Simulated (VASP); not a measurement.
# Ge2Sb2Te (I4/mmm) in VASP: further runs, part 2 of 2

VASP 6.6.1.

**4. Single point, PBE**

This run uses another cell than the first one, of 26.91 Å³/atom.

File INCAR:

```
PREC = Accurate ; ENCUT = 520
EDIFF = 1E-6 ; ISMEAR = 0
SIGMA = 0.1 ; LREAL = F
LASPH = T ; NELM = 60
ALGO = Normal ; ISIF = 2
LWAVE = F ; LCHARG = F
GGA = PE ; NBANDS = 30
```

File KPOINTS:

```
Automatic mesh
0
Gamma
  12 12 12
```

File POSCAR:

```
Ge2Sb2Te
1.0
   -2.1160040106      2.1160040106      7.5121828690
    2.1160040106     -2.1160040106      7.5121828690
    2.1160040106      2.1160040106     -7.5121828690
Ge Sb Te
2 2 1
Direct
    0.5901972110      0.5901972110      0.0000000000
    0.4098027890      0.4098027890      0.0000000000
    0.2500000000      0.7500000000      0.5000000000
    0.7500000000      0.2500000000      0.5000000000
    0.0000000000      0.0000000000      0.0000000000
```

Potentials or basis: VASP PAW PBE potentials, release 64 (Ge_d, Sb, Te).

On the command line:

```bash
> cat potpaw_PBE.64/Ge_d/POTCAR potpaw_PBE.64/Sb/POTCAR potpaw_PBE.64/Te/POTCAR > POTCAR
> mpirun -np 1 vasp_std > vasp.out
```

OUTCAR:

```text
PREC = Accurate
   ENCUT = 520
   EDIFF = 1E-6
   ISMEAR = 0
   LREAL = F
   LASPH = T
   NELM = 60
   ISIF = 2
   GGA = PE

 ion  position               nearest neighbor table
   1  0.590  0.590  0.000-   2 2.71   4 3.20   3 3.20   3 3.20   4 3.20   5 3.29   5 3.29   5 3.29
                             5 3.29
   2  0.410  0.410  0.000-   1 2.71   3 3.20   4 3.20   3 3.20   4 3.20   5 3.29   5 3.29   5 3.29
                             5 3.29
   3  0.250  0.750  0.500-   4 2.99   4 2.99   4 2.99   4 2.99   2 3.20   1 3.20   1 3.20   2 3.20

   4  0.750  0.250  0.500-   3 2.99   3 2.99   3 2.99   3 2.99   2 3.20   1 3.20   1 3.20   2 3.20

   5  0.000  0.000  0.000-   1 3.29   1 3.29   1 3.29   2 3.29   1 3.29   2 3.29   2 3.29   2 3.29

  LATTYP: Found a body centered tetragonal cell.
 ALAT       =     4.2320080212
 C/A-ratio  =     3.5501742111

  Lattice vectors:

 A1 = (  -2.1160040106,   2.1160040106,   7.5121828690)
 A2 = (   2.1160040106,  -2.1160040106,   7.5121828690)
 A3 = (   2.1160040106,   2.1160040106,  -7.5121828690)

Analysis of symmetry for initial positions (statically):
=====================================================================
 Subroutine PRICEL returns:
 Original cell was already a primitive cell.

 Routine SETGRP: Setting up the symmetry group for a
 body centered tetragonal supercell.

 Subroutine GETGRP returns: Found 16 space group operations
 (whereof 16 operations were pure point group operations)
 out of a pool of 16 trial point group operations.

The static configuration has the point symmetry D_4h.

Analysis of symmetry for dynamics (positions and initial velocities):
=====================================================================
 Subroutine PRICEL returns:
 Original cell was already a primitive cell.

 Routine SETGRP: Setting up the symmetry group for a
 body centered tetragonal supercell.

 Subroutine GETGRP returns: Found 16 space group operations
[... 124 lines left out ...]
   ISMEAR =     0;   SIGMA  =   0.10  broadening in eV -4-tet -1-fermi 0-gaus
   EFERMI_NEDOS =   21; number of points for ismear=-14 and -15
   IALGO  =     38    algorithm
   IMIX   =      4    mixing-type and parameters
     AMIX     =   0.40;   BMIX     =  1.00
     AMIX_MAG =   1.60;   BMIX_MAG =  1.00
  volume/ion in A,a.u.               =      26.91       181.59
  Fermi-wavevector in a.u.,A,eV,Ry     =   1.127905  2.131432 17.308932  1.272171
  Thomas-Fermi vector in A             =   2.264593
   LORBIT       =      0    0 simple, 1 ext, 2 COOP (PROOUT), +10 PAW based schemes
   GGA     = PE    functional components
   LHFCALC =     F    Hartree Fock is set to
   AEXX    =    0.0000 exact exchange contribution
   IVDW    =     0    specifies the selected vdW correction
   LEPSILON=     F    determine dielectric tensor
   LRPA    =     F    only Hartree local field effects (RPA)
 non-spin polarized calculation
 Gauss-broadening in eV      SIGMA  =   0.10
  energy-cutoff  :      520.00
  volume of cell :      134.54
 maximum number of plane-waves:      3646
   NGX = 31   NGY = 31   NGZ = 31

 number of electron      44.0000010 magnetization

 Free energy of the ion-electron system (eV)
  ---------------------------------------------------
  ext. energy  EPLUGINS =         0.00000000
  ---------------------------------------------------
  free energy    TOTEN  =       -19.21338938 eV

  energy without entropy =      -19.20330728  energy(sigma->0) =      -19.20834833

 E-fermi :   6.3546     XC(G=0):  -9.9158

 val. band max:        6.3400397255   @ k =  -0.1667  -0.3333   0.0833
 cond. band min:       6.3659314099   @ k =  -0.2500   0.5000   0.1667
 fundamental gap:      0.0258916844
 Fermi energy:         6.3546343999

 k-point     1 :       0.0000    0.0000    0.0000
  band No.  band energies     occupation
      1     -18.5464      2.00000
      2     -18.5253      2.00000
      3     -18.5219      2.00000
      4     -18.5209      2.00000
      5     -18.5176      2.00000
      6     -18.5147      2.00000
[... 781 lines left out ...]
     29      10.5448      0.00000
     30      11.6572      0.00000

 [... further k-points ...]
[... 5 lines left out ...]
  --------------------------------------------------------------------------------------
  -------------------------------------------------------------------------------------
  Total       -0.0100972     -0.0100972     -0.0088838      0.0000000      0.0000000     -0.0000000
  in kB       -0.1202409     -0.1202409     -0.1057913      0.0000000      0.0000000     -0.0000000
  external PRESSURE =      -0.1154243 kB  Pullay stress =       0.0000000 kB

 VOLUME and BASIS-vectors are now :
 -----------------------------------------------------------------------------
  energy-cutoff  :      520.00
  volume of cell :      134.54
      direct lattice vectors                 reciprocal lattice vectors
    -2.116004011  2.116004011  7.512182869     0.000000000  0.236294448  0.066558550
     2.116004011 -2.116004011  7.512182869     0.236294448  0.000000000  0.066558550
     2.116004011  2.116004011 -7.512182869     0.236294448  0.236294448  0.000000000

 POSITION                                       TOTAL-FORCE (eV/Angst)
 -----------------------------------------------------------------------------------
      0.00000      0.00000      8.86734         0.000000      0.000000      0.007037
      0.00000      0.00000      6.15703         0.000000      0.000000     -0.007037
      2.11600      0.00000      3.75609        -0.000000     -0.000000      0.000000
      0.00000      2.11600      3.75609        -0.000000     -0.000000     -0.000000
      0.00000      0.00000      0.00000        -0.000000     -0.000000     -0.000000
 -----------------------------------------------------------------------------------
    total drift:                                0.000000     -0.000000      0.000000

  FREE ENERGIE OF THE ION-ELECTRON SYSTEM (eV)
  ---------------------------------------------------
  free  energy   TOTEN  =       -19.2133893827 eV

  energy  without entropy=      -19.2033072770  energy(sigma->0) =      -19.20834833
```

Wall time 46 min (1 thread of AMD EPYC 7R43 (Zen 3), shared host); peak memory 0.9 GiB.

What came out:

```
Free energy            : -19.2134 eV
Pressure               : 0.0 GPa
Largest force          : 0.007 eV/Å
Band gap on the k mesh : zero (bands 22 and 23 overlap by 1.69 eV)
```

Forces on the atoms (eV/Å):
```
Ge   0.000  0.000  0.007
Ge   0.000  0.000 -0.007
Sb   0.000  0.000  0.000
Sb   0.000  0.000  0.000
Te   0.000  0.000  0.000
```

Caveat: spin-orbit coupling is left out, which moves the levels of the heavy elements.

**5. Summary**

```tsv
cell	k mesh	gap on the mesh (eV)	pressure (GPa)	largest force (eV/Å)
a = 8.128 Å, angles 149.9, 149.9, 43.1°, 5 atoms, atomic positions A	6 × 6 × 6	none	0.0	0.01
a = 6.984 Å, angles 142.3, 142.3, 54.3°, 5 atoms, atomic positions B	6 × 6 × 6	none	12.8	3.24
a = 8.086 Å, angles 149.7, 149.7, 43.4°, 5 atoms, atomic positions C	12 × 12 × 12	none	0.0	0.01
```

Alike in all rows: task single point; level PBE; potentials or basis VASP PAW PBE potentials, release 64 (Ge_d, Sb, Te); no spin polarisation; cutoff (eV) 520; smearing gaussian 0.1 eV.

Caveats: spin-orbit coupling is left out, which moves the levels of the heavy elements; the stress differs along the axes, from 7 to 16 GPa (at least some runs); forces of over 1 eV/Å act on the atoms, so gaps and moduli don't describe the material at rest (at least some runs).

Total energies depend on the potentials used, so only differences within one code and one set of settings carry meaning.

The gap in the log of VASP goes by the Fermi energy; the results here count the filled bands.